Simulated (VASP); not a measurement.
Runs of VASP 6.6.1 on VN2. The structure is that of space group I4/mcm (No. 140), or close to it. The cells are those of the table. 

```tsv
cell	gap on the mesh (eV)	pressure (GPa)	largest force (eV/Å)
a = 4.004 Å, angles 112.1, 112.1, 104.4°, 6 atoms	none	-29.1	0.68
a = 3.967 Å, angles 111.4, 111.4, 105.8°, 6 atoms	none	-23.2	0.60
a = 3.984 Å, angles 113.5, 113.5, 101.6°, 6 atoms	none	(b)	0.45
a = 3.908 Å, angles 115.8, 115.8, 97.5°, 6 atoms	none	5.1	0.50
a = 3.868 Å, angles 115.0, 115.0, 98.8°, 6 atoms	none	(a)	0.58
a = 3.848 Å, angles 112.8, 112.8, 103.1°, 6 atoms	none	9.8	0.17
```

Alike in all rows: task single point; level PBEsol; potentials or basis VASP PAW PBE potentials, release 64 (V_sv, N); no spin polarisation; k mesh 16 × 16 × 16; cutoff (eV) 520; smearing gaussian 0.15 eV.

Q: Estimate the missing entries.

A: (a) 13.2; (b) -22.1.

Caveats: the PAW data sets were made with another functional, which shifts forces and pressure a little; the run has no spin polarisation; the cell stands under tension (at least some runs); the cell stands under pressure (at least some runs).

A gap of «none» marks levels without a gap at the run's occupations.

Timing: 6 timed runs behind this (PBEsol single point; inputs of 6 atoms) took 3.5 to 12 min of wall time each (median 7.6 min), on one MPI rank of Intel Xeon 6975P-C (Granite Rapids) or Intel Xeon 8259CL. Launch command: `mpirun -np 1 vasp_std > vasp.out`. The hosts were shared with other jobs, which can slow a run.
